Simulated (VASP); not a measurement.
# BaO (Fm-3m) in VASP: G0W0 quasiparticle levels with PBE

Aim: the G0W0 quasiparticle levels of BaO with PBE.

Program: VASP 6.6.1. These are calculated values, not measurements. Logs are shortened: lines on timing, memory, paths and dates and some standing lists are left out, and cuts for length are marked.

## Step 1: The cell of the first run

It takes space group Fm-3m (No. 225, cubic). The conventional cell has a = 5.500 Å, b = 5.500 Å, c = 5.500 Å, α = 90.00°, β = 90.00°, γ = 90.00°. Within 3.6 Å of Ba (site symmetry m-3m) lie 6 O at 2.75 Å. Within 3.6 Å of O (site symmetry m-3m) lie 6 Ba at 2.75 Å.

## Step 2: G0W0 quasiparticle levels, PBE

POSCAR

```
BaO
1.0
    0.0000000000      2.7500000000      2.7500000000
    2.7500000000      0.0000000000      2.7500000000
    2.7500000000      2.7500000000      0.0000000000
Ba O
1 1
Direct
    0.0000000000      0.0000000000      0.0000000000
    0.5000000000      0.5000000000      0.5000000000
```

INCAR.step1

```
  ALGO = Normal
  EDIFF = 1E-8
  ENCUT = 500
  GGA = PE
  ISMEAR = 0
  LASPH = T
  LCHARG = F
  LREAL = F
  LWAVE = T
  NELM = 60
  PREC = Accurate
  SIGMA = 0.01
```

INCAR.step2

```
  ALGO = Exact
  EDIFF = 1E-8
  ENCUT = 500
  GGA = PE
  ISMEAR = 0
  ISTART = 1
  LASPH = T
  LCHARG = F
  LOPTICS = T
  LREAL = F
  LWAVE = T
  NBANDS = 108
  NELM = 1
  PREC = Accurate
  SIGMA = 0.01
```

INCAR.step3

```
  ALGO = EVGW0
  EDIFF = 1E-8
  ENCUT = 500
  ENCUTGW = 120.0
  GGA = PE
  ISMEAR = 0
  ISTART = 1
  LASPH = T
  LCHARG = F
  LREAL = F
  LWAVE = F
  NBANDS = 108
  NBANDSGW = 16
  NELMGW = 1
  NOMEGA = 96
  OMEGAMAX = 30
  PREC = Accurate
  PRECFOCK = Fast
  SIGMA = 0.01
```

KPOINTS

```
k-points
0
Gamma
  6 6 6
```

Potentials or basis: VASP PAW PBE potentials, release 64 (Ba_sv_GW, O_GW).

Command:

```sh
$ cat potpaw_PBE.64/Ba_sv_GW/POTCAR potpaw_PBE.64/O_GW/POTCAR > POTCAR
$ cp INCAR.step1 INCAR
$ mpirun -np 1 vasp_std > vasp.out
$ cp INCAR.step2 INCAR
$ mpirun -np 1 vasp_std > vasp.out
$ cp INCAR.step3 INCAR
$ mpirun -np 1 vasp_std > vasp.out
```

OUTCAR:

```text
EDIFF = 1E-8
   ENCUT = 500
   ENCUTGW = 120.0
   GGA = PE
   ISMEAR = 0
   ISTART = 1
   LASPH = T
   LREAL = F
   NELMGW = 1
   PREC = Accurate
   PRECFOCK = Fast

 ion  position               nearest neighbor table
   1  0.000  0.000  0.000-
   2  0.500  0.500  0.500-

  LATTYP: Found a face centered cubic cell.
 ALAT       =     5.5000000000

  Lattice vectors:

 A1 = (   0.0000000000,   2.7500000000,   2.7500000000)
 A2 = (   2.7500000000,   0.0000000000,   2.7500000000)
 A3 = (   2.7500000000,   2.7500000000,   0.0000000000)

Analysis of symmetry for initial positions (statically):
=====================================================================
 Subroutine PRICEL returns:
 Original cell was already a primitive cell.

 Routine SETGRP: Setting up the symmetry group for a
 face centered cubic supercell.

 Subroutine GETGRP returns: Found 48 space group operations
 (whereof 48 operations were pure point group operations)
 out of a pool of 48 trial point group operations.

The static configuration has the point symmetry O_h .

Analysis of symmetry for dynamics (positions and initial velocities):
=====================================================================
 Subroutine PRICEL returns:
 Original cell was already a primitive cell.

 Routine SETGRP: Setting up the symmetry group for a
 face centered cubic supercell.

 Subroutine GETGRP returns: Found 48 space group operations
 (whereof 48 operations were pure point group operations)
 out of a pool of 48 trial point group operations.

The dynamic configuration has the point symmetry O_h .

 Subroutine INISYM returns: Found 48 space group operations
 (whereof 48 operations are pure point group operations),
 and found     1 'primitive' translations

----------------------------------------------------------------------------------------

                                     Primitive cell

  volume of cell :      41.5938

  direct lattice vectors                    reciprocal lattice vectors
     0.000000000  2.750000000  2.750000000    -0.181818182  0.181818182  0.181818182
[... 46 lines left out ...]
  0.500000  0.000000  0.000000      4.000000
  0.166667  0.166667  0.000000      6.000000
  0.333333  0.166667  0.000000     24.000000
[... 8 lines left out ...]
 -0.333333  0.333333  0.166667     24.000000
 -0.333333  0.500000  0.166667     12.000000
   k-points           NKPTS =     16   k-points in BZ     NKDIM =    216   number of bands    NBANDS=    108
   number of dos      NEDOS =    301   number of ions     NIONS =      2
   total plane-waves  NPLWV =  21952
   dimension x,y,z NGX =    28 NGY =   28 NGZ =   28
   dimension x,y,z NGXF=    56 NGYF=   56 NGZF=   56
   ions per type =               1   1
   NGX,Y,Z   is equivalent  to a cutoff of  11.97, 11.97, 11.97 a.u.
   NGXF,Y,Z  is equivalent  to a cutoff of  23.94, 23.94, 23.94 a.u.
 SYSTEM =  unknown system
   PREC   = accura    normal or accurate (medium, high low for compatibility)
   ISTART =      1    job   : 0-new  1-cont  2-samecut
   ICHARG =      0    charge: 1-file 2-atom 10-const
   ISPIN  =      1    spin polarized calculation?
   LNONCOLLINEAR =      F non collinear calculations
   LSORBIT =      F    spin-orbit coupling
   LASPH  =      T    aspherical Exc in radial PAW
   ENCUT  =  500.0 eV  36.75 Ry    6.06 a.u.   7.09  7.09  7.09*2*pi/ulx,y,z
   NELM   =     60;   NELMIN=  2; NELMDL=  0     # of ELM steps
   EDIFF  = 0.1E-07   stopping-criterion for ELM
   LREAL  =      F    real-space projection
   EDIFFG = 0.1E-06   stopping-criterion for IOM
   NSW    =      0    number of steps for IOM
   IBRION =     -1    ionic relax: 0-MD 1-quasi-New 2-CG
   NFREE  =      0    steps in history (QN), initial steepest desc. (CG)
   ISIF   =      0    stress and relaxation
   ISYM   =      3    0-nonsym 1-usesym 2-fastsym
   POTIM  = 0.5000    time-step for ionic-motion
   TEBEG  =    0.0;   TEEND  =   0.0 temperature during run
   PSTRESS=    0.0 pullay stress
   NELECT =      16.0000    total number of electrons
   NUPDOWN=      -1.0000    fix difference up-down
   EMIN   =  10.00;   EMAX   =-10.00  energy-range for DOS
   EFERMI =   0.00;   METHOD = LEGACY
   ISMEAR =     0;   SIGMA  =   0.01  broadening in eV -4-tet -1-fermi 0-gaus
   EFERMI_NEDOS =   21; number of points for ismear=-14 and -15
   IALGO  =     38    algorithm
   IMIX   =      4    mixing-type and parameters
     AMIX     =   0.40;   BMIX     =  1.00
     AMIX_MAG =   1.60;   BMIX_MAG =  1.00
  volume/ion in A,a.u.               =      20.80       140.34
  Fermi-wavevector in a.u.,A,eV,Ry     =   1.190617  2.249940 19.287200  1.417569
  Thomas-Fermi vector in A             =   2.326698
   LORBIT       =      0    0 simple, 1 ext, 2 COOP (PROOUT), +10 PAW based schemes
   GGA     = PE    functional components
   LHFCALC =     T    Hartree Fock is set to
   PRECFOCK=fast      Normal, Fast or Accurate (Low or Medium for compatibility)
   ENCUT4O =  -1.0   cutoff for four orbital integrals eV
   NKREDX  =     1    reduce k-point grid by
   NKREDY  =     1    reduce k-point grid by
   NKREDZ  =     1    reduce k-point grid by
   AEXX    =    1.0000 exact exchange contribution
   HFSCREEN=    0.0000 screening length (either q_TF or 0.3 A-1)
   HFSCREENC=   0.0000 screening length for correlation (either q_TF or 0.3 A-1)
   ENCUTFOCK=  -1.0 apply spherical cutoff to Coloumb kernel
   IVDW    =     0    specifies the selected vdW correction
   LEPSILON=     F    determine dielectric tensor
   LRPA    =     F    only Hartree local field effects (RPA)
   LRPAFORCE           =     F    calculate RPA forces
   ENCUTGW             = 120.0    cutoff for response function in eV
   ENCUTGWSOFT         =  96.0    soft cutoff for Coulomb kernel in GW response function in eV
   ENCUTLF             =  -1.0    cutoff for local field effects
   NELMGW              =     1    number of iterations in solving QP/BSE equation
   NELMHF              =     1    number of iterations in the inner HF iteration
   NKREDLFX            =     1    NKREDLFY  =   1   NKREDLFZ  =   1
 non-spin polarized calculation
 Gauss-broadening in eV      SIGMA  =   0.01
  energy-cutoff  :      500.00
  volume of cell :       41.59
 maximum number of plane-waves:      1067
  NGX = 16; NGY = 16; NGZ = 16
   NGX = 15   NGY = 15   NGZ = 15
 maximum number of plane-waves:       137

 QP shifts <psi_nk| G(iteration)W_0 |psi_nk>: iteration 1
 for sc-GW calculations column KS-energies equals QP-energies in previous step
 and V_xc(KS)=  KS-energies - (<T + V_ion + V_H > + <T+V_H+V_ion>^1  + <V_x>^1)

 k-point   1 :       0.0000    0.0000    0.0000
  band No.  KS-energies  QP-energies   sigma(KS)   V_xc(KS)     V^pw_x(r,r')   Z            occupation Imag(sigma)

      1     -21.2644     -22.1662     -16.3763     -15.0260     -24.4547       0.6678       2.0000       1.3446
      2     -10.5358     -11.7058     -21.4366     -19.5192     -30.7261       0.6101       2.0000       0.6835
      3      -5.7401      -7.1899     -16.1576     -14.2972     -19.3263       0.7792       2.0000       0.1923
      4      -5.7401      -7.1899     -16.1576     -14.2972     -19.3263       0.7792       2.0000       0.1923
      5      -5.7401      -7.1899     -16.1576     -14.2972     -19.3263       0.7792       2.0000       0.1923
      6       4.0402       3.4862     -18.8786     -18.1121     -23.1850       0.7227       2.0000       0.1216
[... 295 lines left out ...]
      2     -10.8963     -12.0559     -20.9170     -19.0236     -30.2641       0.6124       2.0000       0.6975
      3      -7.1005      -8.6202     -15.3168     -13.3147     -18.9777       0.7591       2.0000       0.3280
      4      -6.6272      -8.1135     -15.6145     -13.6575     -19.1015       0.7595       2.0000       0.2762
      5      -5.9555      -7.4196     -16.3098     -14.4222     -19.6750       0.7756       2.0000       0.2171
      6       3.3904       2.7384     -17.9873     -17.0774     -22.2924       0.7167       2.0000       0.1393
[... 8 lines left out ...]
     15      14.5007      15.7505     -10.2326     -11.8258      -5.3683       0.7845       0.0000      -0.2771
     16      14.6427      17.5032      -9.5784     -13.2551      -4.1639       0.7780       0.0000      -0.1483
```

OUTCAR.step1:

```text
EDIFF = 1E-8
   ENCUT = 500
   GGA = PE
   ISMEAR = 0
   LASPH = T
[... 449 lines left out ...]
 -----------------------------------------------------------------------------------
      0.00000      0.00000      0.00000         0.000000     -0.000000      0.000000
      2.75000      2.75000      2.75000        -0.000000      0.000000     -0.000000
 -----------------------------------------------------------------------------------
    total drift:                                0.000000      0.000000      0.000000

  FREE ENERGIE OF THE ION-ELECTRON SYSTEM (eV)
  ---------------------------------------------------
  free  energy   TOTEN  =       -13.2882929476 eV

  energy  without entropy=      -13.2882929476  energy(sigma->0) =      -13.28829295
```

It took 20 min on 1 thread of Intel Xeon 8259CL, shared host; peak memory 0.74 GiB.

What came out:

```yaml
Quasiparticle_gap: 3.00 eV
Least_direct_quasiparticle_gap: 3.00 eV
Band_gap_of_the_starting_levels_on_the_mesh: 1.97 eV
Least_direct_gap_of_the_starting_levels_on_the_mesh: 1.97 eV
```

Caveat: bands, screening cutoff and mesh are small and nothing is extrapolated, so the quasiparticle values aren't converged; spin-orbit coupling is left out, which moves the levels of the heavy elements.
